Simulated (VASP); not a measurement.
# SnO in VASP: a series of runs, part 2 of 2

VASP 6.6.1. Earlier steps stand in the parts before.

## (3) Single point, r2SCAN (strain -5.0%)

File POSCAR:

```
SnO
1.0
    3.6023749696      0.0000000000      0.0000000000
    0.0000000000      3.5660169466      0.0000000000
    0.0000000000      0.0000000000     27.7045215992
Sn O
2 2
Direct
    0.3000000000      0.0000000000      0.3872289141
    0.8000000000      0.5000000000      0.2985797158
    0.3000000000      0.5000000000      0.3424297212
   -0.2000000000      0.0000000000      0.3433789087
```

File INCAR.step1:

```
PREC = Accurate
ENCUT = 580
ISMEAR = 0
SIGMA = 0.01
LREAL = False
LASPH = True
NELM = 120
LDIPOL = True
IDIPOL = 3
DIPOL = 0.5 0.5 0.343
NBANDS = 28
GGA = PE
ALGO = Normal
EDIFF = 1E-5
LWAVE = True
LCHARG = False
GGA_COMPAT = False
NELMDL = -8
```

File INCAR.step2:

```
PREC = Accurate
ENCUT = 580
EDIFF = 1E-6
ISMEAR = 0
SIGMA = 0.01
LREAL = False
LASPH = True
NELM = 120
ALGO = Normal
ISIF = 2
LWAVE = False
LCHARG = True
LDIPOL = True
IDIPOL = 3
DIPOL = 0.5 0.5 0.343
METAGGA = R2SCAN
LMIXTAU = True
LELF = True
LVHAR = True
LVACPOTAV = True
NBANDS = 28
ISTART = 1
GGA_COMPAT = False
```

File KPOINTS:

```
regular mesh
0
Gamma
  8 8 1
```

Potentials or basis: VASP PAW PBE potentials, release 64 (Sn_d, O).

Started as:

```sh
> cat potpaw_PBE.64/Sn_d/POTCAR potpaw_PBE.64/O/POTCAR > POTCAR
> cp INCAR.step1 INCAR
> mpirun -np 1 vasp_std > vasp.out
> cp INCAR.step2 INCAR
> mpirun -np 1 vasp_std > vasp.out
```

OUTCAR:

```text
PREC = Accurate
   ENCUT = 580
   EDIFF = 1E-6
   ISMEAR = 0
   LREAL = False
   LASPH = True
   NELM = 120
   ISIF = 2
   METAGGA = R2SCAN
   ISTART = 1

 ion  position               nearest neighbor table
   1  0.300  0.000  0.387-   3 2.17   3 2.17   4 2.17   4 2.17   2 3.53   2 3.53   2 3.53   2 3.53

   2  0.800  0.500  0.299-   4 2.17   4 2.17   3 2.17   3 2.17   1 3.53   1 3.53   1 3.53   1 3.53

   3  0.300  0.500  0.342-   1 2.17   1 2.17   2 2.17   2 2.17
   4  0.800  0.000  0.343-   2 2.17   2 2.17   1 2.17   1 2.17

  LATTYP: Found a simple orthorhombic cell.
 ALAT       =     3.5660169466
 B/A-ratio  =     1.0101956955
 C/A-ratio  =     7.7690381213

  Lattice vectors:

 A1 = (   0.0000000000,  -3.5660169466,   0.0000000000)
 A2 = (   3.6023749696,   0.0000000000,   0.0000000000)
 A3 = (   0.0000000000,   0.0000000000,  27.7045215992)

Analysis of symmetry for initial positions (statically):
=====================================================================
 Subroutine PRICEL returns:
 Original cell was already a primitive cell.

 Routine SETGRP: Setting up the symmetry group for a
[... 181 lines left out ...]
 fundamental gap:      3.3168820552
 Fermi energy:        -3.6314904397

 k-point     1 :       0.0000    0.0000    0.0000
  band No.  band energies     occupation
      1     -25.0392      2.00000
      2     -24.4474      2.00000
      3     -24.3211      2.00000
      4     -24.3210      2.00000
      5     -24.3199      2.00000
      6     -24.2915      2.00000
[... 733 lines left out ...]
     27       5.3366      0.00000
     28       5.3368      0.00000

 [... further k-points ...]

------------------------ aborting loop because EDIFF is reached ----------------------------------------

 vacuum level on the upper side and lower side of the slab       (xc-potential included)        -0.055        -0.054

  FORCE on cell =-STRESS in cart. coord.  units (eV):
  Direction    XX          YY          ZZ          XY          YZ          ZX
  --------------------------------------------------------------------------------------
  -------------------------------------------------------------------------------------
  Total        4.8933193      4.7928040      0.3249704      0.0000000      0.0000000      0.0000000
  in kB       22.0288163     21.5763150      1.4629563      0.0000000      0.0000000      0.0000000
  external PRESSURE =      15.0226959 kB  Pullay stress =       0.0000000 kB

 VOLUME and BASIS-vectors are now :
 -----------------------------------------------------------------------------
  energy-cutoff  :      580.00
  volume of cell :      355.90
      direct lattice vectors                 reciprocal lattice vectors
     3.602374970  0.000000000  0.000000000     0.277594645  0.000000000  0.000000000
     0.000000000  3.566016947  0.000000000     0.000000000  0.280424915  0.000000000
     0.000000000  0.000000000 27.704521599     0.000000000  0.000000000  0.036095191

 POSITION                                       TOTAL-FORCE (eV/Angst)
 -----------------------------------------------------------------------------------
      1.08071      0.00000     10.72799        -0.000000      0.000000      0.174231
      2.88190      1.78301      8.27201        -0.000000     -0.000000     -0.174231
      1.08071      1.78301      9.48685         0.000000      0.000000     -0.001469
      2.88190      0.00000      9.51315         0.000000      0.000000      0.001469
 -----------------------------------------------------------------------------------
    total drift:                               -0.000028     -0.000000      0.000610

  FREE ENERGIE OF THE ION-ELECTRON SYSTEM (eV)
  ---------------------------------------------------
  free  energy   TOTEN  =       -66.4641245211 eV

  energy  without entropy=      -66.4641245211  energy(sigma->0) =      -66.46412452

 vacuum level on the upper side and lower side of the slab         2.284         2.284
```

OUTCAR.step1:

```text
PREC = Accurate
   ENCUT = 580
   ISMEAR = 0
   LREAL = False
   LASPH = True
   NELM = 120
   GGA = PE
   EDIFF = 1E-5
   NELMDL = -8

 ion  position               nearest neighbor table
[... 979 lines left out ...]
      1.08071      1.78301      9.48685         0.000000     -0.000000     -0.010505
      2.88190      0.00000      9.51315         0.000000      0.000000      0.010505
 -----------------------------------------------------------------------------------
    total drift:                               -0.000236     -0.000000      0.000528

  FREE ENERGIE OF THE ION-ELECTRON SYSTEM (eV)
  ---------------------------------------------------
  free  energy   TOTEN  =       -22.1687177048 eV

  energy  without entropy=      -22.1687177048  energy(sigma->0) =      -22.16871770

 vacuum level on the upper side and lower side of the slab         2.267         2.267
```

OSZICAR.step1:

```text
N       E                     dE             d eps       ncg     rms          rms(c)
DAV:   1     0.375927051671E+03    0.37593E+03   -0.19264E+04  1584   0.133E+03
DAV:   2     0.417445406910E+02   -0.33418E+03   -0.32365E+03  1696   0.311E+02
DAV:   3    -0.234223046814E+02   -0.65167E+02   -0.64589E+02  1932   0.154E+02
[... 15 lines left out ...]
DAV:  19    -0.221685899622E+02   -0.35749E-04   -0.46530E-06  1288   0.160E-02    0.925E-03
DAV:  20    -0.221686619603E+02   -0.71998E-04   -0.88314E-06  1236   0.144E-02    0.233E-03
DAV:  21    -0.221686869741E+02   -0.25014E-04   -0.17219E-06  1276   0.806E-03    0.214E-03
DAV:  22    -0.221687083003E+02   -0.21326E-04   -0.70965E-07  1236   0.783E-03    0.192E-03
DAV:  23    -0.221687177048E+02   -0.94046E-05   -0.76719E-07  1264   0.114E-02
   1 F= -.22168718E+02 E0= -.22168718E+02  d E =-.237374E-14
```

Run time: 40 min. Hardware: 1 thread of Oxide Virtual Turin-like, shared host; peak memory 0.58 GiB.

What came out:

```yaml
Free_energy: -66.4641 eV
Largest_force: 0.174 eV/Å
Band_gap_on_the_k_mesh: 3.32 eV (least direct gap 3.53 eV)
Ionisation_potential_of_the_upper_face: 5.99 eV
```

Forces in eV/Å, atoms in the order of the input:
```
Sn   0.000  0.000  0.174
Sn   0.000  0.000 -0.174
O    0.000  0.000 -0.001
O    0.000  0.000  0.001
```

Caveat: the cell differs from its parent crystal (strain -5.0%); the PAW data sets were made with another functional, which shifts forces and pressure a little; spin-orbit coupling is left out, which moves the levels of the heavy elements.
